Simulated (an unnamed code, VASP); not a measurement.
**ScC8 in VASP and in the unnamed code**

INCAR

```
ALGO = Normal ; EDIFF = 1E-6
EDIFFG = -0.04 ; ENCUT = 600
GGA = PE ; IBRION = 2
ISIF = 3 ; ISMEAR = 0
LASPH = T ; LCHARG = F
LREAL = F ; LWAVE = F
NELM = 100 ; NSW = 90
PREC = Accurate ; SIGMA = 0.1
```

The input KPOINTS:

```
k-points
0
Gamma
  4 4 4
```

The input POSCAR:

```
ScC8
1.0
   -2.9060695300      2.9060695300      2.9060695300
    2.9060695300     -2.9060695300      2.9060695300
    2.9060695300      2.9060695300     -2.9060695300
Sc C
1 8
Direct
    0.0000000000      0.0000000000      0.0000000000
    0.6238900000      0.6238900000      0.6238900000
    0.0000000000      0.0000000000      0.3761100000
    0.0000000000      0.3761100000      0.0000000000
    0.3761100000      0.0000000000      0.0000000000
    0.0000000000      0.0000000000      0.6238900000
    0.3761100000      0.3761100000      0.3761100000
    0.0000000000      0.6238900000      0.0000000000
    0.6238900000      0.0000000000      0.0000000000
```

Input for the unnamed code:

```yaml
crystal:
  lattice:
    - [-2.90606953, 2.90606953, 2.90606953]
    - [2.90606953, -2.90606953, 2.90606953]
    - [2.90606953, 2.90606953, -2.90606953]
  atoms:
    - { symbol: Sc, position: [0.0, 0.0, 0.0] }
    - { symbol: C, position: [0.62389, 0.62389, 0.62389] }
    - { symbol: C, position: [0.0, 0.0, 0.37611] }
    - { symbol: C, position: [0.0, 0.37611, 0.0] }
    - { symbol: C, position: [0.37611, 0.0, 0.0] }
    - { symbol: C, position: [0.0, 0.0, 0.62389] }
    - { symbol: C, position: [0.37611, 0.37611, 0.37611] }
    - { symbol: C, position: [0.0, 0.62389, 0.0] }
    - { symbol: C, position: [0.62389, 0.0, 0.0] }
basis:
  ecutwfc: 420
kpoints:
  mp_grid: { grid: [4, 4, 4] }
hamiltonian:
  xc: pbe
scf:
  occupations: { method: gaussian, width: 0.1 }
  lower_state_search: "off"
output:
  forces: true
  stress: true
  eigenvalues: true
relax:
  adjacent_minimum: "off"
  f_tol: 0.04
  max_steps: 70
  cell: { stress_tol: 0.4 }
```

Alike in both runs: task relaxation of cell and atoms; functional PBE; k mesh 4 × 4 × 4; occupations gaussian, width 0.1 eV; no spin polarisation.

```csv
,VASP,unnamed code
version,VASP 6.6.1,unnamed code
potentials or method,"VASP PAW PBE potentials, release 64 (Sc_sv, C), cutoff 600 eV","scalar-relativistic, plane waves, PAW"
valence electrons in the cell,43,43
```

The unnamed code gave:

| Quantity | Value |
| --- | --- |
| gap on the k mesh at the Fermi level, each at its own relaxed structure (eV) | none |
| relaxed volume (Å³/atom) | 16.06 |
| relaxed cell length with the largest relative difference (Å) | 5.726 |

**Question.** Estimate VASP's values.

**Answer.** gap on the k mesh at the Fermi level, each at its own relaxed structure (eV): none; relaxed volume (Å³/atom): 16.03; relaxed cell length with the largest relative difference (Å): 5.722.

A gap of «none» marks a metal or a gap that the smearing closes.

The k mesh is coarse, so the values compare programs but aren't converged. Noted on VASP's run: the volume moved by over 15 %.

Cost of the runs:

|  | VASP | unnamed code |
| --- | --- | --- |
| wall time | not given | 25 s |
| run on | 1 core | 1 thread |
| processor | Intel Xeon Platinum 8559C (Emerald Rapids) | Arm Neoverse V1 |
| launch command | `mpirun -np 1 vasp_std > vasp.out` | `dft run input.yaml --threads 1 --pin off --max-ram 2048MiB --backend cpu --events-out ev --progress --plain --runs-dir out` |

Each time is that of a single run on a shared host, so it is rough. The unnamed code's time covers its whole relaxation, of 10 steps. The unnamed code was a development build.
